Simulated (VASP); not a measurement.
Wanted: the native input for a VASP 6.6.1 run.

```yaml
Task: electric field gradients
Functional: r2SCAN
Potentials_or_basis: VASP PAW PBE potentials, release 64 (Mg, I)
Cutoff: 520 eV
k_mesh: 7 × 7 × 4
Occupations: fermi-dirac, width 0.03 eV
Spin: no spin polarisation
Dipole_correction: no
Further_INCAR_settings: ALGO = Normal; EDIFF = 1e-08; NBANDS = 15
```

The system is MgI2.

```
Mg I
1.0
     4.14000    0.00000    0.00000
    -2.07000    3.58535    0.00000
     0.00000    0.00000    6.88000
Mg I
1 2
Direct
  0.03333 0.01667 0.98750
  0.30000 0.65000 0.26250
  0.66667 0.33333 0.75000
```

This cell differs from its parent crystal: shortest bond scaled by 1.1.

One way to write it, as run:

POSCAR

```
MgI2
1.0
    4.1400000000      0.0000000000      0.0000000000
   -2.0700000000      3.5853451717      0.0000000000
    0.0000000000      0.0000000000      6.8800000000
Mg I
1 2
Direct
    0.0333333333      0.0166666667     -0.0125000000
    0.3000000000      0.6500000000      0.2625000000
    0.6666666667      0.3333333333      0.7500000000
```

INCAR.step1

```
  ALGO = Normal
  EDIFF = 1E-4
  ENCUT = 520
  GGA = PE
  ISMEAR = -1
  LASPH = T
  LCHARG = F
  LREAL = F
  LWAVE = T
  NBANDS = 15
  NELM = 80
  PREC = Accurate
  SIGMA = 0.03
```

INCAR.step2

```
  ALGO = Normal
  EDIFF = 1E-8
  ENCUT = 520
  ISIF = 2
  ISMEAR = -1
  ISTART = 1
  LASPH = T
  LCHARG = F
  LEFG = T
  LMIXTAU = T
  LREAL = F
  LWAVE = F
  METAGGA = R2SCAN
  NBANDS = 15
  NELM = 80
  PREC = Accurate
  SIGMA = 0.03
```

KPOINTS

```
k-points
0
Gamma
  7 7 4
```

Potentials or basis: VASP PAW PBE potentials, release 64 (Mg, I).

The run is started by

```bash
$ cat potpaw_PBE.64/Mg/POTCAR potpaw_PBE.64/I/POTCAR > POTCAR
$ cp INCAR.step1 INCAR
$ mpirun -np 1 vasp_std > vasp.out
$ cp INCAR.step2 INCAR
$ mpirun -np 1 vasp_std > vasp.out
```

Results of the run:

| Property | Result |
| --- | --- |
| Pressure | -0.1 GPa |
| Largest force | 0.796 eV/Å |
| Band gap on the k mesh | 3.62 eV (least direct gap 3.91 eV) |
| Largest electric field gradient by atom | Mg +1.1; I -82.6, -45.8 V/Å² |

Caveat: the cell differs from its parent crystal (shortest bond scaled by 1.1); without QUAD_EFG the Cq values of the log hold for a quadrupole moment of 1 mb, not for the nuclei; the PAW data sets were made with another functional, which shifts forces and pressure a little; spin-orbit coupling is left out, which moves the levels of the heavy elements.

Wall time 5.9 min on 1 thread of Intel(R) Xeon(R) Platinum 8488C (Sapphire Rapids), on a shared host, peak memory 0.3 GiB.
